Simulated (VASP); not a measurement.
# PtRhC4N4 (P-43m) in VASP: single point with PBE

Aim: the single point of PtRhC4N4 with PBE.

Program: VASP 6.6.1. These are calculated values, not measurements. Logs are shortened: lines on timing, memory, paths and dates and some standing lists are left out, and cuts for length are marked.

### Step 1. The cell of the first run

The structure is cubic, space group P-43m (No. 215). The conventional cell has a = 5.936 Å, b = 5.936 Å, c = 5.936 Å, α = 90.00°, β = 90.00°, γ = 90.00°. Rh (site symmetry -43m) has 4 N at 1.98 Å within 2.6 Å. Pt (site symmetry -43m) has 4 C at 1.98 Å within 2.6 Å. C (site symmetry 3m) has 1 N at 1.19 Å within 1.6 Å. Within 1.6 Å of N (site symmetry 3m) lie 1 C at 1.19 Å.

### Step 2. Single point, PBE, collinear spin, ferromagnetic start

File INCAR:

```
SYSTEM = PtRhC4N4
PREC = Accurate
ENCUT = 700
EDIFF = 1E-6
ISMEAR = 0
SIGMA = 0.1
LREAL = .False.
LASPH = .True.
NELM = 200
ALGO = Normal
ISIF = 2
LWAVE = .False.
LCHARG = .False.
ISPIN = 2
MAGMOM = 1 0 0 0 0 0 0 0 0 0
LORBIT = 11
LMAXMIX = 4
GGA = PE
NBANDS = 50
GGA_COMPAT = .False.
```

File KPOINTS:

```
regular mesh
0
Gamma
  4 4 4
  0 0 0
```

File POSCAR:

```
PtRhC4N4
1.0
    5.9355559443      0.0000000000      0.0000000000
    0.0000000000      5.9355559443      0.0000000000
    0.0000000000      0.0000000000      5.9355559443
Rh Pt C N
1 1 4 4
Direct
    0.5000000000      0.5000000000      0.5000000000
    0.0000000000      0.0000000000      0.0000000000
    0.1921931332      0.1921931332      0.1921931332
    0.1921931332      0.8078068668      0.8078068668
    0.8078068668      0.1921931332      0.8078068668
    0.8078068668      0.8078068668      0.1921931332
    0.3075065757      0.3075065757      0.3075065757
    0.3075065757      0.6924934243      0.6924934243
    0.6924934243      0.3075065757      0.6924934243
    0.6924934243      0.6924934243      0.3075065757
```

Potentials or basis: VASP PAW PBE potentials, release 64 (Rh_sv_GW, Pt_sv_GW, C, N).

Command:

```
$ cat potpaw_PBE.64/Rh_sv_GW/POTCAR potpaw_PBE.64/Pt_sv_GW/POTCAR potpaw_PBE.64/C/POTCAR potpaw_PBE.64/N/POTCAR > POTCAR
$ mpirun -np 1 vasp_std > vasp.out
```

OUTCAR:

```text
SYSTEM = PtRhC4N4
   PREC = Accurate
   ENCUT = 700
   EDIFF = 1E-6
   ISMEAR = 0
   LREAL = .False.
   LASPH = .True.
   NELM = 200
   ISIF = 2
   ISPIN = 2
   LORBIT = 11
   GGA = PE

 ion  position               nearest neighbor table
   1  0.500  0.500  0.500-   7 1.98   8 1.98   9 1.98  10 1.98
   2  0.000  0.000  0.000-   3 1.98   4 1.98   5 1.98   6 1.98
   3  0.192  0.192  0.192-   7 1.19   2 1.98
   4  0.192  0.808  0.808-   8 1.19   2 1.98
   5  0.808  0.192  0.808-   9 1.19   2 1.98
   6  0.808  0.808  0.192-  10 1.19   2 1.98
   7  0.308  0.308  0.308-   3 1.19   1 1.98
   8  0.308  0.692  0.692-   4 1.19   1 1.98
   9  0.692  0.308  0.692-   5 1.19   1 1.98
  10  0.692  0.692  0.308-   6 1.19   1 1.98

  LATTYP: Found a simple cubic cell.
 ALAT       =     5.9355559443

  Lattice vectors:

 A1 = (   5.9355559443,   0.0000000000,   0.0000000000)
 A2 = (   0.0000000000,   5.9355559443,   0.0000000000)
 A3 = (   0.0000000000,   0.0000000000,   5.9355559443)

Analysis of symmetry for initial positions (statically):
=====================================================================
 Subroutine PRICEL returns:
 Original cell was already a primitive cell.

 Routine SETGRP: Setting up the symmetry group for a
 simple cubic supercell.

 Subroutine GETGRP returns: Found 24 space group operations
 (whereof 24 operations were pure point group operations)
 out of a pool of 48 trial point group operations.

The static configuration has the point symmetry T_d .

Analysis of symmetry for dynamics (positions and initial velocities):
=====================================================================
 Subroutine PRICEL returns:
 Original cell was already a primitive cell.

 Routine SETGRP: Setting up the symmetry group for a
 simple cubic supercell.

 Subroutine GETGRP returns: Found 24 space group operations
 (whereof 24 operations were pure point group operations)
[... 162 lines left out ...]
  ext. energy  EPLUGINS =         0.00000000
  ---------------------------------------------------
  free energy    TOTEN  =       -74.94497223 eV

  energy without entropy =      -74.89110302  energy(sigma->0) =      -74.91803763

 E-fermi :  -0.4419     XC(G=0):  -7.4792

 val. band max:       -0.4655885250   @ k =   0.5000   0.5000   0.2500
 cond. band min:      -0.4393168975   @ k =   0.2500   0.0000   0.0000
 fundamental gap:      0.0262716274
 Fermi energy:        -0.4418730698

 spin component 1

 k-point     1 :       0.0000    0.0000    0.0000
  band No.  band energies     occupation
      1     -99.8375      1.00000
      2     -79.6210      1.00000
      3     -53.9367      1.00000
      4     -53.9367      1.00000
      5     -53.9367      1.00000
      6     -47.4965      1.00000
[... 489 lines left out ...]
     46       5.0268      0.00000
     47       6.6844      0.00000
 Fermi energy:        -0.4418730698

 spin component 2

 k-point     1 :       0.0000    0.0000    0.0000
  band No.  band energies     occupation
      1     -99.8375      1.00000
      2     -79.6208      1.00000
      3     -53.9368      1.00000
      4     -53.9368      1.00000
      5     -53.9368      1.00000
      6     -47.4962      1.00000
[... 489 lines left out ...]
     46       5.0268      0.00000
     47       6.6845      0.00000
 [bands above 47 left out]

------------------------ aborting loop because EDIFF is reached ----------------------------------------

  FORCE on cell =-STRESS in cart. coord.  units (eV):
  Direction    XX          YY          ZZ          XY          YZ          ZX
  --------------------------------------------------------------------------------------
  -------------------------------------------------------------------------------------
  Total       -0.1087017     -0.1087017     -0.1087017     -0.0000000      0.0000000      0.0000000
  in kB       -0.8328423     -0.8328423     -0.8328423     -0.0000000      0.0000000      0.0000000
  external PRESSURE =      -0.8328423 kB  Pullay stress =       0.0000000 kB

 VOLUME and BASIS-vectors are now :
 -----------------------------------------------------------------------------
  energy-cutoff  :      700.00
  volume of cell :      209.11
      direct lattice vectors                 reciprocal lattice vectors
     5.935555944  0.000000000  0.000000000     0.168476215  0.000000000  0.000000000
     0.000000000  5.935555944  0.000000000     0.000000000  0.168476215  0.000000000
     0.000000000  0.000000000  5.935555944     0.000000000  0.000000000  0.168476215

 POSITION                                       TOTAL-FORCE (eV/Angst)
 -----------------------------------------------------------------------------------
      2.96778      2.96778      2.96778        -0.000000      0.000000      0.000000
      0.00000      0.00000      0.00000        -0.000000     -0.000000      0.000000
      1.14077      1.14077      1.14077        -0.306556     -0.306556     -0.306556
      1.14077      4.79478      4.79478        -0.306556      0.306556      0.306556
      4.79478      1.14077      4.79478         0.306556     -0.306556      0.306556
      4.79478      4.79478      1.14077         0.306556      0.306556     -0.306556
      1.82522      1.82522      1.82522         0.426973      0.426973      0.426973
      1.82522      4.11033      4.11033         0.426973     -0.426973     -0.426973
      4.11033      1.82522      4.11033        -0.426973      0.426973     -0.426973
      4.11033      4.11033      1.82522        -0.426973     -0.426973      0.426973
 -----------------------------------------------------------------------------------
    total drift:                               -0.000000     -0.000000     -0.000000

  FREE ENERGIE OF THE ION-ELECTRON SYSTEM (eV)
  ---------------------------------------------------
  free  energy   TOTEN  =       -74.9449722330 eV

  energy  without entropy=      -74.8911030179  energy(sigma->0) =      -74.91803763

 total charge

# of ion       s       p       d       f       tot
--------------------------------------------------
    1        2.163   6.259   6.382   0.039  14.843
    2        4.467   6.170   7.326   0.030  17.993
    3        0.947   1.592   0.000   0.000   2.539
    4        0.947   1.592   0.000   0.000   2.539
    5        0.947   1.592   0.000   0.000   2.539
    6        0.947   1.592   0.000   0.000   2.539
    7        1.293   2.549   0.000   0.000   3.842
    8        1.293   2.549   0.000   0.000   3.842
    9        1.293   2.549   0.000   0.000   3.842
   10        1.293   2.549   0.000   0.000   3.842
--------------------------------------------------
tot         15.591  28.991  13.708   0.069  58.359

 magnetization (x)

# of ion       s       p       d       f       tot
--------------------------------------------------
    1       -0.000   0.000   0.001   0.000   0.001
    2        0.000  -0.000  -0.000   0.000  -0.000
    3        0.000   0.000   0.000   0.000   0.000
    4        0.000   0.000   0.000   0.000   0.000
    5        0.000   0.000   0.000   0.000   0.000
    6        0.000   0.000   0.000   0.000   0.000
    7        0.000   0.000   0.000   0.000   0.000
    8        0.000   0.000   0.000   0.000   0.000
    9        0.000   0.000   0.000   0.000   0.000
   10        0.000   0.000   0.000   0.000   0.000
--------------------------------------------------
tot          0.000   0.000   0.001   0.000   0.001
```

Wall time 29 min (1 thread of Intel Xeon Platinum 8259CL at 2.50GHz (Skylake/Cascade Lake), shared host); peak memory 0.7 GiB.

Results:

```yaml
Free_energy: -74.9450 eV
Pressure: -0.1 GPa
Largest_force: 0.740 eV/Å
Net_moment: 0.00 μB per cell
Valence_electrons_inside_the_program's_atomic_spheres: Rh 14.84; Pt 17.99; C 2.54; N 3.84
```

Forces in eV/Å, atoms in the order of the input:
```
Rh   0.000  0.000  0.000
Pt   0.000  0.000  0.000
C   -0.307 -0.307 -0.307
C   -0.307  0.307  0.307
C    0.307 -0.307  0.307
C    0.307  0.307 -0.307
N    0.427  0.427  0.427
N    0.427 -0.427 -0.427
N   -0.427  0.427 -0.427
N   -0.427 -0.427  0.427
```

Caveat: spin-orbit coupling is left out, which moves the levels of the heavy elements.
